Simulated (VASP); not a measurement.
# CdO (Fm-3m) in VASP: elastic constants with PBEsol

Aim: the elastic constants of CdO with PBEsol.

Everything below comes from runs of VASP 6.6.1. Logs are shortened: lines on timing, memory, paths and dates and some standing lists are left out, and cuts for length are marked.

**1. The cell of the first run**

The structure is cubic, space group Fm-3m (No. 225). The conventional cell has a = 4.623 Å, b = 4.623 Å, c = 4.623 Å, α = 90.00°, β = 90.00°, γ = 90.00°. Cd (site symmetry m-3m) has 6 O at 2.31 Å within 3.1 Å. O (site symmetry m-3m) has 6 Cd at 2.31 Å within 3.1 Å.

**2. Elastic constants, PBEsol**

Input file INCAR:

```
SYSTEM = CdO
PREC = Accurate
ENCUT = 600
EDIFF = 1E-8
ISMEAR = -1
SIGMA = 0.05
LREAL = .False.
LASPH = .True.
NELM = 120
ALGO = Normal
ISIF = 3
LWAVE = .False.
LCHARG = .True.
GGA = PS
IBRION = 6
NFREE = 2
POTIM = 0.015
NSW = 1
GGA_COMPAT = .False.
```

Input file KPOINTS:

```
Automatic mesh
0
Gamma
  18 18 18
  0 0 0
```

Input file POSCAR:

```
CdO
1.0
    0.0000000000      2.3115013392      2.3115013392
    2.3115013392      0.0000000000      2.3115013392
    2.3115013392      2.3115013392      0.0000000000
Cd O
1 1
Direct
    0.0000000000      0.0000000000      0.0000000000
    0.5000000000      0.5000000000      0.5000000000
```

Potentials or basis: VASP PAW PBE potentials, release 64 (Cd, O).

Run with:

```bash
$ cat potpaw_PBE.64/Cd/POTCAR potpaw_PBE.64/O/POTCAR > POTCAR
$ mpirun -np 1 vasp_std > vasp.out
```

OUTCAR:

```text
SYSTEM = CdO
   PREC = Accurate
   ENCUT = 600
   EDIFF = 1E-8
   ISMEAR = -1
   LREAL = .False.
   LASPH = .True.
   NELM = 120
   ISIF = 3
   GGA = PS
   IBRION = 6
   NFREE = 2
   POTIM = 0.015
   NSW = 1

 ion  position               nearest neighbor table
   1  0.000  0.000  0.000-   2 2.31   2 2.31   2 2.31   2 2.31   2 2.31   2 2.31
   2  0.500  0.500  0.500-   1 2.31   1 2.31   1 2.31   1 2.31   1 2.31   1 2.31

  LATTYP: Found a face centered cubic cell.
 ALAT       =     4.6230026784

  Lattice vectors:

 A1 = (   0.0000000000,   2.3115013392,   2.3115013392)
 A2 = (   2.3115013392,   0.0000000000,   2.3115013392)
 A3 = (   2.3115013392,   2.3115013392,   0.0000000000)

Analysis of symmetry for initial positions (statically):
=====================================================================
 Subroutine PRICEL returns:
 Original cell was already a primitive cell.

 Routine SETGRP: Setting up the symmetry group for a
 face centered cubic supercell.

 Subroutine GETGRP returns: Found 48 space group operations
 (whereof 48 operations were pure point group operations)
 out of a pool of 48 trial point group operations.

The static configuration has the point symmetry O_h .

Analysis of symmetry for dynamics (positions and initial velocities):
=====================================================================
 Subroutine PRICEL returns:
 Original cell was already a primitive cell.

 Routine SETGRP: Setting up the symmetry group for a
 face centered cubic supercell.

 Subroutine GETGRP returns: Found 48 space group operations
 (whereof 48 operations were pure point group operations)
 out of a pool of 48 trial point group operations.

The dynamic configuration has the point symmetry O_h .

 Subroutine INISYM returns: Found 48 space group operations
 (whereof 48 operations are pure point group operations),
 and found     1 'primitive' translations

[... 721 lines left out ...]
     10       5.0463      0.00000
     11      12.8973      0.00000
     12      15.8824      0.00000
     13      16.8016      0.00000

 [... further k-points ...]

------------------------ aborting loop because EDIFF is reached ----------------------------------------

  FORCE on cell =-STRESS in cart. coord.  units (eV):
  Direction    XX          YY          ZZ          XY          YZ          ZX
  --------------------------------------------------------------------------------------
  -------------------------------------------------------------------------------------
  Total        1.3581087      1.3485285      1.3485285     -0.0000000     -0.0000000      0.0000000
  in kB       88.0912316     87.4698241     87.4698241     -0.0000000     -0.0000000      0.0000000
  external PRESSURE =      87.6769599 kB  Pullay stress =       0.0000000 kB
[... 17 lines left out ...]
  FREE ENERGIE OF THE ION-ELECTRON SYSTEM (eV)
  ---------------------------------------------------
  free  energy   TOTEN  =        -8.4680825211 eV

  energy  without entropy=       -8.4671259829  energy(sigma->0) =       -8.46760425

 INTERNAL STRAIN TENSORS FROM STRAINED CELLS
 ============================================

 INTERNAL STRAIN TENSOR FOR ION    1 for displacements in x,y,z  (eV/Angst):
          X           Y           Z          XY          YZ          ZX
  --------------------------------------------------------------------------------
  x     0.00000     0.00000     0.00000     0.00000    -0.00000    -0.00000
  y     0.00000    -0.00000    -0.00000     0.00000     0.00000    -0.00000
  z    -0.00000    -0.00000     0.00000     0.00000     0.00000     0.00000

 INTERNAL STRAIN TENSORS FROM DISPLACED ATOMS
 ============================================

 INTERNAL STRAIN TENSOR FOR ION    1 for displacements in x,y,z  (eV/Angst):
          X           Y           Z          XY          YZ          ZX
  --------------------------------------------------------------------------------
  x     0.00000     0.00000     0.00000     0.00000     0.00000     0.00000
  y     0.00000     0.00000     0.00000     0.00000     0.00000     0.00000
  z     0.00000     0.00000     0.00000     0.00000     0.00000     0.00000

 INTERNAL STRAIN TENSOR FOR ION    2 for displacements in x,y,z  (eV/Angst):
          X           Y           Z          XY          YZ          ZX
  --------------------------------------------------------------------------------
  x     0.00000     0.00000     0.00000     0.00000     0.00000     0.00000
  y     0.00000     0.00000     0.00000     0.00000     0.00000     0.00000
  z     0.00000     0.00000     0.00000     0.00000     0.00000     0.00000

 Eigenvectors and eigenvalues of the dynamical matrix
 ----------------------------------------------------

   1 f  =    9.144832 THz    57.458673 2PiTHz  305.038757 cm-1    37.819969 meV
             X         Y         Z           dx          dy          dz
      0.000000  0.000000  0.000000     0.000000    0.353002    0.000000
      2.311501  2.311501  2.311501     0.000000   -0.935623    0.000000
[... 21 lines left out ...]
   6 f/i=    0.000146 THz     0.000919 2PiTHz    0.004876 cm-1     0.000605 meV
             X         Y         Z           dx          dy          dz
      0.000000  0.000000  0.000000     0.000000    0.000000    0.935623
      2.311501  2.311501  2.311501     0.000000    0.000000    0.353002

--------------------------------------------------------------------------------------------------------

 ELASTIC MODULI CONTR FROM IONIC RELAXATION (kBar)
 Direction    XX          YY          ZZ          XY          YZ          ZX
 --------------------------------------------------------------------------------
 XX           0.0000      0.0000      0.0000      0.0000      0.0000      0.0000
 YY           0.0000      0.0000      0.0000      0.0000      0.0000      0.0000
 ZZ           0.0000      0.0000      0.0000      0.0000      0.0000      0.0000
 XY           0.0000      0.0000      0.0000      0.0000      0.0000      0.0000
 YZ           0.0000      0.0000      0.0000      0.0000      0.0000      0.0000
 ZX           0.0000      0.0000      0.0000      0.0000      0.0000      0.0000
 --------------------------------------------------------------------------------

 TOTAL ELASTIC MODULI (kBar)
 Direction    XX          YY          ZZ          XY          YZ          ZX
 --------------------------------------------------------------------------------
 XX        2819.1842   1255.8638   1255.8638     -0.0000     -0.0000     -0.0000
 YY        1255.8638   2819.1842   1255.8638     -0.0000      0.0000      0.0000
 ZZ        1255.8638   1255.8638   2819.1842     -0.0000     -0.0000     -0.0000
 XY          -0.0000     -0.0000     -0.0000    438.7770      0.0000     -0.0000
 YZ          -0.0000      0.0000     -0.0000      0.0000    438.7770     -0.0000
 ZX          -0.0000      0.0000     -0.0000     -0.0000     -0.0000    438.7770
 --------------------------------------------------------------------------------
```

Run time: 27 min. Hardware: 1 thread of Intel Xeon 6975P-C (Granite Rapids), shared host; peak memory 1.1 GiB.

Results:

```yaml
Elastic_constants_C11_C12_C44: 291, 134, 44 GPa
Voigt_bulk_modulus: 186 GPa
Highest_phonon_frequency_at_Γ_LO-TO_splitting_left_out: 305 cm⁻¹
```

Phonon frequencies in cm⁻¹ (negative: imaginary):
```
              q point        frequencies
(0.000, 0.000, 0.000)  0 0 0 305 305 305
```

Elastic tensor in Voigt notation (GPa, in the Cartesian axes of the cell as first typed):
```
291 134 134   0   0   0
134 291 134   0   0   0
134 134 291   0   0   0
  0   0   0  44   0   0
  0   0   0   0  44   0
  0   0   0   0   0  44
```

Clamped-ion elastic tensor (GPa):
```
291 134 134   0   0   0
134 291 134   0   0   0
134 134 291   0   0   0
  0   0   0  44   0   0
  0   0   0   0  44   0
  0   0   0   0   0  44
```

Pressure term: the cell is under a pressure of 8.8 GPa, the mean of the first three numbers on the first "in kB" line of OUTCAR. That line isn't among those quoted here. With IBRION = 6, VASP's tables follow a convention in which the nine constants of the upper-left block (C11, C12, …, C33) lack the cell's pressure, while stability, moduli and sound speeds follow from the slopes of stress against strain, which include it. So 8.8 GPa was added to those nine, and the others, such as C44, are unchanged. That makes C11 291 GPa in place of 282, and the Voigt bulk modulus 186 GPa in place of 178. The table in the OUTCAR excerpt is as VASP printed it.

Caveat: the cell is under stress, which shifts elastic constants; the PAW data sets were made with another functional, which shifts forces and pressure a little.
